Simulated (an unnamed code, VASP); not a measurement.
## One calculation of NbP, two programs

File INCAR:

```
SYSTEM = NbP
  PREC = Accurate
  ENCUT = 520
  EDIFF = 1E-6
  ISMEAR = 0
  SIGMA = 0.1
  LREAL = .FALSE.
  LASPH = .TRUE.
  NELM = 80
  ALGO = Normal
  ISIF = 2
  LWAVE = .FALSE.
  LCHARG = .FALSE.
  GGA = PS
  NBANDS = 46
```

KPOINTS

```
Automatic mesh
0
G
  10 10 4
  0 0 0
```

File POSCAR:

```
NbP
1.0
    3.3202500369      0.0000000000      0.0000000000
    0.0000000000      3.3202500369      0.0000000000
    0.0000000000      0.0000000000     11.2903878934
Nb P
4 4
Direct
    0.5000000000      0.5000000000      0.0001874488
    0.0000000000      0.5000000000      0.7501874488
    0.0000000000      0.0000000000      0.5001874488
    0.5000000000      0.0000000000      0.2501874488
    0.0000000000      0.0000000000      0.0824411262
    0.5000000000      0.0000000000      0.8324411262
    0.5000000000      0.5000000000      0.5824411262
    0.0000000000      0.5000000000      0.3324411262
```

Input for the unnamed code:

```yaml
crystal:
  lattice:
    - [3.320250035, 0.0, 0.0]
    - [0.0, 3.320250035, 0.0]
    - [0.0, 0.0, 11.2903878921]
  atoms:
    - { symbol: Nb, position: [0.5, 0.5, 0.0001874492] }
    - { symbol: Nb, position: [0.0, 0.5, 0.7501874492] }
    - { symbol: Nb, position: [0.0, 0.0, 0.5001874492] }
    - { symbol: Nb, position: [0.5, 0.0, 0.2501874492] }
    - { symbol: P, position: [0.0, 0.0, 0.0824411258] }
    - { symbol: P, position: [0.5, 0.0, 0.8324411258] }
    - { symbol: P, position: [0.5, 0.5, 0.5824411258] }
    - { symbol: P, position: [0.0, 0.5, 0.3324411258] }
basis:
  ecutwfc: 420
kpoints:
  mp_grid: { grid: [10, 10, 4] }
hamiltonian:
  xc: pbesol
scf:
  occupations: { method: gaussian, width: 0.1 }
output:
  forces: true
  stress: true
  eigenvalues: true
```

Alike in both runs: task single point; functional PBEsol; k mesh 10 × 10 × 4; occupations gaussian, width 0.1 eV; no spin polarisation.

|  | VASP | unnamed code |
| --- | --- | --- |
| version | VASP 6.6.1 | unnamed code |
| potentials or method | VASP PAW PBE potentials, release 64 (Nb_sv, P) | scalar-relativistic, plane waves, PAW |
| plane-wave cutoff (eV) | 520 | 420 |
| valence electrons in the cell | 72 | 72 |

|  | VASP | unnamed code | unnamed code less VASP |
| --- | --- | --- | --- |
| gap on the k mesh at the Fermi level (eV) | none | none | - |
| pressure (GPa) | -0.2 | 0.0 | +0.23 |
| traceless stress, the component that is largest in VASP (GPa) | 0.10 | 0.08 | -0.011 |
| rms of the force components (eV/Å) | 0.005 | 0.004 | -0.0004 |

VASP's potentials were made for PBE, not for PBEsol. Atom by atom the forces differ by 0.000 eV/Å (rms over components). A gap of «none» marks a metal or a gap that the smearing closes.

How long it took:

- unnamed code: 25 s of wall time on 1 thread of an Arm Neoverse V2, started by `dft run input.yaml --threads 1 --pin off --max-ram 2560MiB --backend cpu --events-out ev --progress --plain --runs-dir out`.

Each run was timed once on a shared host, so it is rough. A run may also have computed things that aren't shown. The unnamed code was a development build.
